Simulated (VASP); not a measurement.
# BN (P2_1/c) in VASP: single point with PBE

Aim: the single point of BN with PBE.

Program: VASP 6.6.1. These are calculated values, not measurements. Logs are shortened: lines on timing, memory, paths and dates and some standing lists are left out, and cuts for length are marked.

## 1. The cell of the first run

The structure is monoclinic, space group P2_1/c (No. 14). The conventional cell has a = 2.550 Å, b = 4.423 Å, c = 5.028 Å, α = 90.00°, β = 118.45°, γ = 90.00°. Within 2.0 Å of B (site symmetry 1) lie 4 N at 1.52 to 1.60 Å. N (site symmetry 1) has 4 B at 1.52 to 1.60 Å within 2.0 Å.

## 2. Single point, PBE (engineering shear strain xz -0.0350, normal strain along z +0.0000)

The input, INCAR:

```
SYSTEM = BN
PREC     = Accurate       ! precision mode
ENCUT    = 600            ! plane-wave cutoff, eV
EDIFF    = 1E-6           ! SCF threshold, eV
ISMEAR   = 0              ! smearing method
SIGMA    = 0.05           ! smearing width, eV
LREAL    = .False.        ! projectors in reciprocal space
LASPH    = .True.         ! aspherical terms in the spheres
NELM     = 120            ! most SCF steps
ALGO     = Normal         ! electronic algorithm
ISIF     = 2              ! what is computed and relaxed
LWAVE    = .False.        ! write WAVECAR
LCHARG   = .True.         ! write CHGCAR
GGA      = PE             ! functional
LELF     = .True.         ! ELF
LVHAR    = .True.       
NBANDS   = 26             ! bands
GGA_COMPAT= .False.
```

The input, KPOINTS:

```
regular mesh
0
Gamma
  6 6 10
  0 0 0
```

The input, POSCAR:

```
BN
1.0
    4.4226829661      0.0000000000     -0.0773969519
    0.0000000000      4.4226829661      0.0000000000
   -0.0446108864      0.0000000000      2.5491935092
B N
4 4
Direct
    0.1742811368      0.8257188632      0.5000000000
    0.3257188632      0.3257188632      0.0000000000
    0.6742811368      0.6742811368      0.0000000000
    0.8257188632      0.1742811368      0.5000000000
    0.8126115048      0.8126115048      0.5000000000
    0.3126115048      0.6873884952      0.0000000000
    0.6873884952      0.3126115048      0.0000000000
    0.1873884952      0.1873884952      0.5000000000
```

Potentials or basis: VASP PAW PBE potentials, release 64 (B, N).

Launch:

```
cat potpaw_PBE.64/B/POTCAR potpaw_PBE.64/N/POTCAR > POTCAR
mpirun -np 1 vasp_std > vasp.out
```

OUTCAR:

```text
SYSTEM = BN
   PREC = Accurate
   ENCUT = 600
   EDIFF = 1E-6
   ISMEAR = 0
   LREAL = .False.
   LASPH = .True.
   NELM = 120
   ISIF = 2
   GGA = PE

 ion  position               nearest neighbor table
   1  0.174  0.826  0.500-   6 1.52   6 1.56   8 1.60   5 1.60
   2  0.326  0.326  0.000-   8 1.52   8 1.56   6 1.60   7 1.60
   3  0.674  0.674  0.000-   5 1.52   5 1.56   7 1.60   6 1.60
   4  0.826  0.174  0.500-   7 1.52   7 1.56   5 1.60   8 1.60
   5  0.813  0.813  0.500-   3 1.52   3 1.56   4 1.60   1 1.60
   6  0.313  0.687  0.000-   1 1.52   1 1.56   2 1.60   3 1.60
   7  0.687  0.313  0.000-   4 1.52   4 1.56   3 1.60   2 1.60
   8  0.187  0.187  0.500-   2 1.52   2 1.56   1 1.60   4 1.60

  LATTYP: Found a simple monoclinic cell.
 ALAT       =     2.5495838246
 B/A-ratio  =     1.7346685853
 C/A-ratio  =     1.7349341861
 COS(beta)  =    -0.0349892845

  Lattice vectors:

 A1 = (  -0.0446108864,   0.0000000000,   2.5491935092)
 A2 = (   0.0000000000,  -4.4226829661,   0.0000000000)
 A3 = (   4.4226829661,   0.0000000000,  -0.0773969519)

Analysis of symmetry for initial positions (statically):
=====================================================================
 Subroutine PRICEL returns:
 Original cell was already a primitive cell.

 Routine SETGRP: Setting up the symmetry group for a
 simple monoclinic supercell.

 Subroutine GETGRP returns: Found  4 space group operations
 (whereof  2 operations were pure point group operations)
 out of a pool of  4 trial point group operations.

The static configuration has the point symmetry S_2 .
 The point group associated with its full space group is C_2h.

Analysis of symmetry for dynamics (positions and initial velocities):
=====================================================================
 Subroutine PRICEL returns:
 Original cell was already a primitive cell.

 Routine SETGRP: Setting up the symmetry group for a
 simple monoclinic supercell.

 Subroutine GETGRP returns: Found  4 space group operations
 (whereof  2 operations were pure point group operations)
 out of a pool of  4 trial point group operations.

The dynamic configuration has the point symmetry S_2 .
 The point group associated with its full space group is C_2h.

 Subroutine INISYM returns: Found  4 space group operations
 (whereof  2 operations are pure point group operations),
 and found     1 'primitive' translations

----------------------------------------------------------------------------------------

                                     Primitive cell

  volume of cell :      49.8473

  direct lattice vectors                    reciprocal lattice vectors
     4.422682966  0.000000000 -0.077396952     0.226176362  0.000000000  0.003958086
     0.000000000  4.422682966  0.000000000     0.000000000  0.226107096  0.000000000
    -0.044610886  0.000000000  2.549193509     0.006867019  0.000000000  0.392401103

  length of vectors
     4.423360138  4.422682966  2.549583825     0.226210993  0.226107096  0.392461184

  position of ions in fractional coordinates (direct lattice)
     0.174281137  0.825718863  0.500000000
     0.325718863  0.325718863  0.000000000
     0.674281137  0.674281137  0.000000000
     0.825718863  0.174281137  0.500000000
     0.812611505  0.812611505  0.500000000
     0.312611505  0.687388495  0.000000000
     0.687388495  0.312611505  0.000000000
     0.187388495  0.187388495  0.500000000

  ion indices of the primitive-cell ions
   primitive index   ion index
                 1           1
                 2           2
                 3           3
                 4           4
                 5           5
                 6           6
                 7           7
                 8           8

----------------------------------------------------------------------------------------

 KPOINTS: regular mesh

Automatic generation of k-mesh.
 Grid dimensions read from file:
 generate k-points for:    6    6   10

 Generating k-lattice:

  Cartesian coordinates                     Fractional coordinates (reciprocal lattice)
     0.037696060  0.000000000  0.000659681     0.166666667  0.000000000  0.000000000
     0.000000000  0.037684516  0.000000000     0.000000000  0.166666667  0.000000000
     0.000686702  0.000000000  0.039240110     0.000000000  0.000000000  0.100000000

  Length of vectors
     0.037701832  0.037684516  0.039246118

  Shift w.r.t. Gamma in fractional coordinates (k-lattice)
     0.000000000  0.000000000  0.000000000

 Subroutine IBZKPT returns following result:
 ===========================================

 Found    128 irreducible k-points:

 Following reciprocal coordinates:
            Coordinates               Weight
  0.000000  0.000000  0.000000      1.000000
  0.166667  0.000000 -0.000000      2.000000
  0.333333  0.000000 -0.000000      2.000000
  0.500000  0.000000 -0.000000      1.000000
  0.000000  0.166667  0.000000      2.000000
  0.166667  0.166667 -0.000000      4.000000
[... 16 lines left out ...]
  0.000000  0.166667  0.100000      4.000000
  0.166667  0.166667  0.100000      4.000000
 [... further k-points ...]
   k-points           NKPTS =    128   k-points in BZ     NKDIM =    128   number of bands    NBANDS=     26
   number of dos      NEDOS =    301   number of ions     NIONS =      8
   total plane-waves  NPLWV =  25920
   dimension x,y,z NGX =    36 NGY =   36 NGZ =   20
   dimension x,y,z NGXF=    72 NGYF=   72 NGZF=   40
   ions per type =               4   4
   NGX,Y,Z   is equivalent  to a cutoff of  13.53, 13.53, 13.04 a.u.
   NGXF,Y,Z  is equivalent  to a cutoff of  27.06, 27.06, 26.08 a.u.
 SYSTEM =  BN
   PREC   = accura    normal or accurate (medium, high low for compatibility)
   ISTART =      0    job   : 0-new  1-cont  2-samecut
   ICHARG =      2    charge: 1-file 2-atom 10-const
   ISPIN  =      1    spin polarized calculation?
   LNONCOLLINEAR =      F non collinear calculations
   LSORBIT =      F    spin-orbit coupling
   LASPH  =      T    aspherical Exc in radial PAW
   ENCUT  =  600.0 eV  44.10 Ry    6.64 a.u.   8.83  8.83  5.09*2*pi/ulx,y,z
   NELM   =    120;   NELMIN=  2; NELMDL= -5     # of ELM steps
   EDIFF  = 0.1E-05   stopping-criterion for ELM
   LREAL  =      F    real-space projection
[... 7 lines left out ...]
   TEBEG  =    0.0;   TEEND  =   0.0 temperature during run
   PSTRESS=    0.0 pullay stress
   NELECT =      32.0000    total number of electrons
   NUPDOWN=      -1.0000    fix difference up-down
   EMIN   =  10.00;   EMAX   =-10.00  energy-range for DOS
   EFERMI =   0.00;   METHOD = LEGACY
   ISMEAR =     0;   SIGMA  =   0.05  broadening in eV -4-tet -1-fermi 0-gaus
   EFERMI_NEDOS =   21; number of points for ismear=-14 and -15
   IALGO  =     38    algorithm
   IMIX   =      4    mixing-type and parameters
     AMIX     =   0.40;   BMIX     =  1.00
     AMIX_MAG =   1.60;   BMIX_MAG =  1.00
  volume/ion in A,a.u.               =       6.23        42.05
  Fermi-wavevector in a.u.,A,eV,Ry     =   1.412248  2.668762 27.136071  1.994445
  Thomas-Fermi vector in A             =   2.534016
   LORBIT       =      0    0 simple, 1 ext, 2 COOP (PROOUT), +10 PAW based schemes
   GGA     = PE    functional components
   LHFCALC =     F    Hartree Fock is set to
   AEXX    =    0.0000 exact exchange contribution
   IVDW    =     0    specifies the selected vdW correction
   LEPSILON=     F    determine dielectric tensor
   LRPA    =     F    only Hartree local field effects (RPA)
 non-spin polarized calculation
 Gauss-broadening in eV      SIGMA  =   0.05
  energy-cutoff  :      600.00
  volume of cell :       49.85
 maximum number of plane-waves:      1679
   NGX = 17   NGY = 17   NGZ = 11

 number of electron      32.0000007 magnetization

 Free energy of the ion-electron system (eV)
  ---------------------------------------------------
  ext. energy  EPLUGINS =         0.00000000
  ---------------------------------------------------
  free energy    TOTEN  =       -68.93664241 eV

  energy without entropy =      -68.93664241  energy(sigma->0) =      -68.93664241

 E-fermi :   7.1343     XC(G=0): -12.4518

 val. band max:        6.8564997192   @ k =   0.0000   0.0000   0.0000
 cond. band min:      11.6346077938   @ k =   0.0000   0.0000   0.3000
 fundamental gap:      4.7781080745
 Fermi energy:         7.1342956390

 k-point     1 :       0.0000    0.0000    0.0000
  band No.  band energies     occupation
      1     -13.1919      2.00000
      2      -9.2110      2.00000
      3      -9.2034      2.00000
      4      -8.9271      2.00000
      5      -2.9930      2.00000
      6      -2.2852      2.00000
[... 18 lines left out ...]
     25      17.1719      0.00000
     26      19.4305      0.00000

 k-point     2 :       0.1667    0.0000   -0.0000
  band No.  band energies     occupation
      1     -13.0484      2.00000
      2     -10.0280      2.00000
      3      -9.1193      2.00000
      4      -8.4360      2.00000
      5      -3.1680      2.00000
      6      -1.8522      2.00000
[... 18 lines left out ...]
     25      17.8988      0.00000
     26      19.1390      0.00000

 k-point     3 :       0.3333    0.0000   -0.0000
  band No.  band energies     occupation
      1     -12.6239      2.00000
      2     -11.0412      2.00000
      3      -8.8671      2.00000
      4      -8.3101      2.00000
      5      -3.2617      2.00000
      6      -2.0961      2.00000
[... 572 lines left out ...]
 k-point    23 :       0.0000    0.1667    0.1000
  band No.  band energies     occupation
      1     -12.8922      2.00000
      2      -9.9062      2.00000
      3      -8.9925      2.00000
      4      -8.3507      2.00000
      5      -3.0647      2.00000
      6      -1.6842      2.00000
[... 18 lines left out ...]
     25      18.4195      0.00000
     26      19.0027      0.00000

 k-point    24 :       0.1667    0.1667    0.1000
  band No.  band energies     occupation
      1     -12.7402      2.00000
      2     -10.0931      2.00000
      3      -9.3157      2.00000
      4      -8.1937      2.00000
      5      -3.0277      2.00000
      6      -1.4093      2.00000
[... 18 lines left out ...]
     25      18.3746      0.00000
     26      19.3192      0.00000

 [... further k-points ...]

------------------------ aborting loop because EDIFF is reached ----------------------------------------

  FORCE on cell =-STRESS in cart. coord.  units (eV):
  Direction    XX          YY          ZZ          XY          YZ          ZX
  --------------------------------------------------------------------------------------
  -------------------------------------------------------------------------------------
  Total        0.1631843      0.0674887      0.1432662      0.0000000      0.0000000      3.7701121
  in kB        5.2450255      2.1692037      4.6048241      0.0000000      0.0000000    121.1779061
  external PRESSURE =       4.0063511 kB  Pullay stress =       0.0000000 kB

 VOLUME and BASIS-vectors are now :
 -----------------------------------------------------------------------------
  energy-cutoff  :      600.00
  volume of cell :       49.85
      direct lattice vectors                 reciprocal lattice vectors
     4.422682966  0.000000000 -0.077396952     0.226176362  0.000000000  0.003958086
     0.000000000  4.422682966  0.000000000     0.000000000  0.226107096  0.000000000
    -0.044610886  0.000000000  2.549193509     0.006867019  0.000000000  0.392401103

 POSITION                                       TOTAL-FORCE (eV/Angst)
 -----------------------------------------------------------------------------------
      0.74848      3.65189      1.26111        -0.014908      0.020162     -0.116976
      1.44055      1.44055     -0.02521         0.014908      0.020162      0.116976
      2.98213      2.98213     -0.05219        -0.014908     -0.020162     -0.116976
      3.62959      0.77079      1.21069         0.014908     -0.020162      0.116976
      3.57162      3.59392      1.21170         0.010535      0.025173      0.216952
      1.38258      3.04010     -0.02420         0.010535     -0.025173      0.216952
      3.04010      1.38258     -0.05320        -0.010535      0.025173     -0.216952
      0.80645      0.82876      1.26009        -0.010535     -0.025173     -0.216952
 -----------------------------------------------------------------------------------
    total drift:                                0.000000      0.000000     -0.000000

  FREE ENERGIE OF THE ION-ELECTRON SYSTEM (eV)
  ---------------------------------------------------
  free  energy   TOTEN  =       -68.9366424091 eV

  energy  without entropy=      -68.9366424091  energy(sigma->0) =      -68.93664241
```

Wall time 3.8 min (1 thread of Intel Xeon 8259CL, shared host); peak memory 0.27 GiB.

What came out:

- Free energy: -68.9366 eV
- Pressure: 0.4 GPa
- Largest force: 0.219 eV/Å
- Band gap on the k mesh: 4.78 eV (least direct gap 5.87 eV)

Forces in eV/Å, atoms in the order of the input:
```
B   -0.015  0.020 -0.117
B    0.015  0.020  0.117
B   -0.015 -0.020 -0.117
B    0.015 -0.020  0.117
N    0.011  0.025  0.217
N    0.011 -0.025  0.217
N   -0.011  0.025 -0.217
N   -0.011 -0.025 -0.217
```

Caveat: the cell differs from its parent crystal (engineering shear strain xz -0.0350, normal strain along z +0.0000). A k mesh can miss the band edges.
